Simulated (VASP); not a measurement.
# Al3Cu2 (P-3m1) in VASP: a series of runs

Al3Cu2 is run at these levels: LDA; tasks: single point, relaxation of cell and atoms.

Program: VASP 6.6.1. These are calculated values, not measurements. Logs are shortened: lines on timing, memory, paths and dates and some standing lists are left out, and cuts for length are marked.

## 1. The cell of the first run

It takes space group P-3m1 (No. 164, trigonal). The conventional cell has a = 4.055 Å, b = 4.055 Å, c = 4.933 Å, α = 90.00°, β = 90.00°, γ = 120.00°. Al (site symmetry -3m) has 6 Cu at 2.47 Å and 6 Al at 2.91 Å within 3.3 Å. Within 3.2 Å of Al (site symmetry 3m) lie 5 Cu at 2.42 to 2.53 Å and 6 Al at 2.77 to 2.91 Å. Within 3.2 Å of Cu (site symmetry 3m) lie 8 Al at 2.42 to 2.53 Å and 3 Cu at 2.82 Å.

## 2. Single point, LDA

Input file INCAR:

```
PREC = Accurate ; ENCUT = 520
EDIFF = 1E-7 ; ISMEAR = 0
SIGMA = 0.1 ; LREAL = False
LASPH = True ; NELM = 100
ALGO = Fast ; ISIF = 2
LWAVE = False ; LCHARG = False
GGA = CA ; NBANDS = 24
```

Input file KPOINTS:

```
regular mesh
0
Gamma
  12 12 8
```

Input file POSCAR:

```
Al3Cu2
1.0
    4.0552973504      0.0000000000      0.0000000000
   -2.0276486752      3.5119905254      0.0000000000
    0.0000000000      0.0000000000      4.9327219355
Al Cu
3 2
Direct
    0.0000000000      0.0000000000      0.0000000000
    0.3333333333      0.6666666667      0.3507210522
    0.6666666667      0.3333333333      0.6492789478
    0.3333333333      0.6666666667      0.8411941559
    0.6666666667      0.3333333333      0.1588058441
```

Potentials or basis: VASP PAW LDA potentials, release 64 (Al, Cu).

Launch:

```console
$ cat potpaw_LDA.64/Al/POTCAR potpaw_LDA.64/Cu/POTCAR > POTCAR
$ mpirun -np 1 vasp_std > vasp.out
```

OUTCAR:

```text
PREC = Accurate
   ENCUT = 520
   EDIFF = 1E-7
   ISMEAR = 0
   LREAL = False
   LASPH = True
   NELM = 100
   ISIF = 2
   GGA = CA

 ion  position               nearest neighbor table
   1  0.000  0.000  0.000-   4 2.47   5 2.47   5 2.47   4 2.47   5 2.47   4 2.47   2 2.91   3 2.91
                             2 2.91   3 2.91   3 2.91   2 2.91
   2  0.333  0.667  0.351-   4 2.42   4 2.51   5 2.53   5 2.53   5 2.53   3 2.77   3 2.77   3 2.77
                             1 2.91   1 2.91   1 2.91
   3  0.667  0.333  0.649-   5 2.42   5 2.51   4 2.53   4 2.53   4 2.53   2 2.77   2 2.77   2 2.77
                             1 2.91   1 2.91   1 2.91
   4  0.333  0.667  0.841-   2 2.42   1 2.47   1 2.47   1 2.47   2 2.51   3 2.53   3 2.53   3 2.53

   5  0.667  0.333  0.159-   3 2.42   1 2.47   1 2.47   1 2.47   3 2.51   2 2.53   2 2.53   2 2.53

  LATTYP: Found a hexagonal cell.
 ALAT       =     4.0552973504
 C/A-ratio  =     1.2163650429

  Lattice vectors:

 A1 = (   4.0552973504,   0.0000000000,   0.0000000000)
 A2 = (  -2.0276486752,   3.5119905254,   0.0000000000)
 A3 = (   0.0000000000,   0.0000000000,   4.9327219355)

Analysis of symmetry for initial positions (statically):
=====================================================================
 Subroutine PRICEL returns:
 Original cell was already a primitive cell.

 Routine SETGRP: Setting up the symmetry group for a
 hexagonal supercell.

 Subroutine GETGRP returns: Found 12 space group operations
 (whereof 12 operations were pure point group operations)
 out of a pool of 24 trial point group operations.

The static configuration has the point symmetry D_3d.

Analysis of symmetry for dynamics (positions and initial velocities):
=====================================================================
 Subroutine PRICEL returns:
 Original cell was already a primitive cell.

 Routine SETGRP: Setting up the symmetry group for a
 hexagonal supercell.

 Subroutine GETGRP returns: Found 12 space group operations
 (whereof 12 operations were pure point group operations)
 out of a pool of 24 trial point group operations.

The dynamic configuration has the point symmetry D_3d.

 Subroutine INISYM returns: Found 12 space group operations
 (whereof 12 operations are pure point group operations),
 and found     1 'primitive' translations

----------------------------------------------------------------------------------------

                                     Primitive cell
[... 99 lines left out ...]
   EDIFFG = 0.1E-05   stopping-criterion for IOM
   NSW    =      0    number of steps for IOM
   IBRION =     -1    ionic relax: 0-MD 1-quasi-New 2-CG
   NFREE  =      0    steps in history (QN), initial steepest desc. (CG)
   ISIF   =      2    stress and relaxation
   ISYM   =      2    0-nonsym 1-usesym 2-fastsym
   POTIM  = 0.5000    time-step for ionic-motion
   TEBEG  =    0.0;   TEEND  =   0.0 temperature during run
   PSTRESS=    0.0 pullay stress
   NELECT =      31.0000    total number of electrons
   NUPDOWN=      -1.0000    fix difference up-down
   EMIN   =  10.00;   EMAX   =-10.00  energy-range for DOS
   EFERMI =   0.00;   METHOD = LEGACY
   ISMEAR =     0;   SIGMA  =   0.10  broadening in eV -4-tet -1-fermi 0-gaus
   EFERMI_NEDOS =   21; number of points for ismear=-14 and -15
   IALGO  =     68    algorithm
   IMIX   =      4    mixing-type and parameters
     AMIX     =   0.40;   BMIX     =  1.00
     AMIX_MAG =   1.60;   BMIX_MAG =  1.00
  volume/ion in A,a.u.               =      14.05        94.82
  Fermi-wavevector in a.u.,A,eV,Ry     =   1.246353  2.355266 21.135243  1.553397
  Thomas-Fermi vector in A             =   2.380535
   LORBIT       =      0    0 simple, 1 ext, 2 COOP (PROOUT), +10 PAW based schemes
   GGA     = CA    functional components
   LHFCALC =     F    Hartree Fock is set to
   AEXX    =    0.0000 exact exchange contribution
   IVDW    =     0    specifies the selected vdW correction
   LEPSILON=     F    determine dielectric tensor
   LRPA    =     F    only Hartree local field effects (RPA)
 non-spin polarized calculation
 RMM-DIIS sequential band-by-band and
 Gauss-broadening in eV      SIGMA  =   0.10
  energy-cutoff  :      520.00
  volume of cell :       70.25
 maximum number of plane-waves:      1914
   NGX = 15   NGY = 15   NGZ = 19

 number of electron      31.0000014 magnetization

 Free energy of the ion-electron system (eV)
  ---------------------------------------------------
  ext. energy  EPLUGINS =         0.00000000
  ---------------------------------------------------
  free energy    TOTEN  =       -22.91677502 eV

  energy without entropy =      -22.91023082  energy(sigma->0) =      -22.91350292

 E-fermi :   8.5573     XC(G=0): -11.3177

 val. band max:        8.5559616901   @ k =   0.3333   0.0833   0.0000
 cond. band min:       8.5726663941   @ k =  -0.0833   0.3333   0.1250
 fundamental gap:      0.0167047040
 Fermi energy:         8.5573339505

 k-point     1 :       0.0000    0.0000    0.0000
  band No.  band energies     occupation
      1      -2.9215      2.00000
      2       1.9309      2.00000
      3       2.5061      2.00000
      4       2.9753      2.00000
      5       2.9753      2.00000
      6       3.3379      2.00000
[... 637 lines left out ...]
     23      14.1878      0.00000
     24      14.5828      0.00000

 [... further k-points ...]

------------------------ aborting loop because EDIFF is reached ----------------------------------------

  FORCE on cell =-STRESS in cart. coord.  units (eV):
  Direction    XX          YY          ZZ          XY          YZ          ZX
  --------------------------------------------------------------------------------------
  -------------------------------------------------------------------------------------
  Total        0.1742875      0.1742875      0.1770867      0.0000000      0.0000000      0.0000000
  in kB        3.9747892      3.9747892      4.0386273      0.0000000      0.0000000      0.0000000
  external PRESSURE =       3.9960686 kB  Pullay stress =       0.0000000 kB

 VOLUME and BASIS-vectors are now :
 -----------------------------------------------------------------------------
  energy-cutoff  :      520.00
  volume of cell :       70.25
      direct lattice vectors                 reciprocal lattice vectors
     4.055297350  0.000000000  0.000000000     0.246591042  0.142369405  0.000000000
    -2.027648675  3.511990525  0.000000000     0.000000000  0.284738809  0.000000000
     0.000000000  0.000000000  4.932721936     0.000000000  0.000000000  0.202727827

 POSITION                                       TOTAL-FORCE (eV/Angst)
 -----------------------------------------------------------------------------------
      0.00000      0.00000      0.00000         0.000000      0.000000     -0.000000
     -0.00000      2.34133      1.73001         0.000000      0.000000      0.005403
      2.02765      1.17066      3.20271        -0.000000      0.000000     -0.005403
     -0.00000      2.34133      4.14938        -0.000000     -0.000000      0.011759
      2.02765      1.17066      0.78335         0.000000      0.000000     -0.011759
 -----------------------------------------------------------------------------------
    total drift:                               -0.000000      0.000000      0.000000

  FREE ENERGIE OF THE ION-ELECTRON SYSTEM (eV)
  ---------------------------------------------------
  free  energy   TOTEN  =       -22.9167750220 eV

  energy  without entropy=      -22.9102308164  energy(sigma->0) =      -22.91350292
```

OSZICAR:

```text
N       E                     dE             d eps       ncg     rms          rms(c)
DAV:   1     0.175661156461E+03    0.17566E+03   -0.12359E+04  6312   0.152E+03
DAV:   2    -0.160806163474E+02   -0.19174E+03   -0.17857E+03  6320   0.290E+02
DAV:   3    -0.271503574934E+02   -0.11070E+02   -0.10467E+02  8296   0.934E+01
[... 15 lines left out ...]
RMM:  19    -0.229167751203E+02   -0.31627E-06   -0.10952E-05  7741   0.273E-02    0.591E-03
RMM:  20    -0.229167749071E+02    0.21312E-06   -0.47842E-06  7621   0.252E-02    0.149E-03
RMM:  21    -0.229167751487E+02   -0.24157E-06   -0.12752E-06  7325   0.178E-02    0.373E-03
RMM:  22    -0.229167749916E+02    0.15706E-06   -0.72653E-07  6831   0.101E-02    0.585E-04
RMM:  23    -0.229167750220E+02   -0.30368E-07   -0.40193E-07  5563   0.438E-03
   1 F= -.22916775E+02 E0= -.22913503E+02  d E =-.654421E-02
```

stdout:

```text
POSCAR found type information on POSCAR AlCu
 POSCAR found :  2 types and       5 ions
 scaLAPACK will be used
 LDA part: xc-table for (Slater(with rela. corr.)+CA(PZ))
 , standard interpolation
 POSCAR, INCAR and KPOINTS ok, starting setup
 FFT: planning ... GRIDC
 FFT: planning ... GRID_SOFT
 FFT: planning ... GRID
 WAVECAR not read
 entering main loop
```

It took 12 min on 1 thread of Intel Xeon 8259CL, shared host; peak memory 0.3 GiB.

Results:

```
Free energy            : -22.9168 eV
Pressure               : 0.4 GPa
Largest force          : 0.012 eV/Å
Band gap on the k mesh : zero (an odd number of electrons rules out a gap without spin polarisation)
```

Forces in eV/Å, atoms in the order of the input:
```
Al   0.000  0.000  0.000
Al   0.000  0.000  0.005
Al   0.000  0.000 -0.005
Cu   0.000  0.000  0.012
Cu   0.000  0.000 -0.012
```

Levels at points of the mesh, in eV from the Fermi level:
| k point | band 11 | band 12 | band 13 | band 14 | band 15 | band 16 | band 17 | band 18 | band 19 | band 20 |
| --- | --- | --- | --- | --- | --- | --- | --- | --- | --- | --- |
| (0.00, 0.00, 0.00) | -4.30 | -3.80 | -3.74 | -0.21 | -0.21 | 1.36 | 1.36 | 2.60 | 2.95 | 5.42 |
| (0.50, 0.00, 0.00) | -4.45 | -4.26 | -3.12 | -3.04 | -2.63 | -0.77 | -0.04 | 0.38 | 3.07 | 3.87 |
| (0.00, 0.00, 0.50) | -4.34 | -4.34 | 1.20 | 1.20 | 1.32 | 1.32 | 1.81 | 2.48 | 2.48 | 2.55 |
| (0.50, 0.00, 0.50) | -4.47 | -4.37 | -4.29 | -3.64 | -1.81 | -0.18 | 0.76 | 0.98 | 5.21 | 5.44 |

## 3. Relaxation of cell and atoms, LDA

This run uses another cell than the first one, of 14.48 Å³/atom.

Input file INCAR:

```
SYSTEM = Al3Cu2
ALGO = Fast
EDIFF = 1E-6
EDIFFG = -0.01
ENCUT = 600
IBRION = 2
ISIF = 3
ISMEAR = 0
LASPH = .True.
LCHARG = .False.
LREAL = .False.
LWAVE = .False.
NELM = 80
NSW = 80
PREC = Accurate
SIGMA = 0.1
```

Input file KPOINTS:

```
k-points
0
Gamma
  12 12 8
  0 0 0
```

Input file POSCAR:

```
Al3Cu2
1.0
    4.0919516368      0.0000000000      0.0000000000
   -2.0459758184      3.5437340685      0.0000000000
    0.0000000000      0.0000000000      4.9927787000
Al Cu
3 2
Direct
    0.0000000000      0.0000000000      0.0000000000
    0.3333333333      0.6666666667      0.3499253500
    0.6666666667      0.3333333333      0.6500746500
    0.3333333333      0.6666666667      0.8395121300
    0.6666666667      0.3333333333      0.1604878700
```

Potentials or basis: VASP PAW LDA potentials, release 64 (Al, Cu).

Launch:

```console
$ cat potpaw_LDA.64/Al/POTCAR potpaw_LDA.64/Cu/POTCAR > POTCAR
$ mpirun -np 1 vasp_std > vasp.out
```

It took 42 min on 1 thread of Intel Xeon 8259CL, shared host; peak memory 0.35 GiB.

It converged, with:

```yaml
Free_energy: -22.9176 eV
Relaxed_volume: 14.10 Å³/atom
Relaxed_cell: a = 4.061 Å, b = 4.061 Å, c = 4.936 Å, α = 90.00°, β = 90.00°, γ = 120.00°
Space_group_after_relaxing_to_0.1_Å: P-3m1 (No. 164)
Energy_gained_by_relaxing: 3.8 meV/atom
Ionic_steps: 11
Pressure_after_relaxing: -0.1 GPa
Largest_force_after_relaxing: 0.008 eV/Å
Band_gap_on_the_k_mesh: zero (an odd number of electrons rules out a gap without spin polarisation)
```

Forces on the atoms (eV/Å):
```
Al   0.000  0.000  0.000
Al   0.000  0.000  0.008
Al   0.000  0.000 -0.008
Cu   0.000  0.000 -0.002
Cu   0.000  0.000  0.002
```

Stress tensor (GPa, compression positive):
```
-0.11  0.00  0.00
 0.00 -0.11  0.00
 0.00  0.00 -0.01
```

The path:
```
step  energy change (eV)  largest force (eV/Å)  pressure (GPa)  volume (Å³)
   1              0.0000                0.0386           -2.61        72.40
   2             -0.0168                0.0457            1.08        69.95
   3             -0.0184                0.0440           -0.01        70.45
   4             -0.0183                0.0430            0.08        70.41
   5             -0.0186                0.0318            0.10        70.41
   6             -0.0188                0.0184            0.10        70.41
   7             -0.0188                0.0119            0.31        70.40
   8             -0.0188                0.0127            0.24        70.41
   9             -0.0189                0.0065           -0.20        70.54
  10             -0.0189                0.0087            0.06        70.49
  11             -0.0189                0.0079           -0.08        70.51
```

Final structure:
```
Al Cu
1.0
     4.06129    0.00000    0.00000
    -2.03064    3.51718    0.00000
     0.00000    0.00000    4.93603
Al Cu
3 2
Direct
  0.00000 0.00000 0.00000
  0.33333 0.66667 0.35081
  0.66667 0.33333 0.64919
  0.33333 0.66667 0.84163
  0.66667 0.33333 0.15837
```

Levels at points of the mesh, in eV from the Fermi level:
| k point | band 13 | band 14 | band 15 | band 16 | band 17 | band 18 |
| --- | --- | --- | --- | --- | --- | --- |
| (0.00, 0.00, 0.00) | -3.73 | -0.22 | -0.22 | 1.36 | 1.36 | 2.57 |
| (0.50, 0.00, 0.00) | -3.11 | -3.03 | -2.62 | -0.76 | -0.05 | 0.38 |
| (0.00, 0.00, 0.50) | 1.20 | 1.20 | 1.31 | 1.31 | 1.82 | 2.47 |
| (0.50, 0.00, 0.50) | -4.27 | -3.63 | -1.81 | -0.17 | 0.76 | 0.97 |

The gap in the log of VASP goes by the Fermi energy; the results here count the filled bands.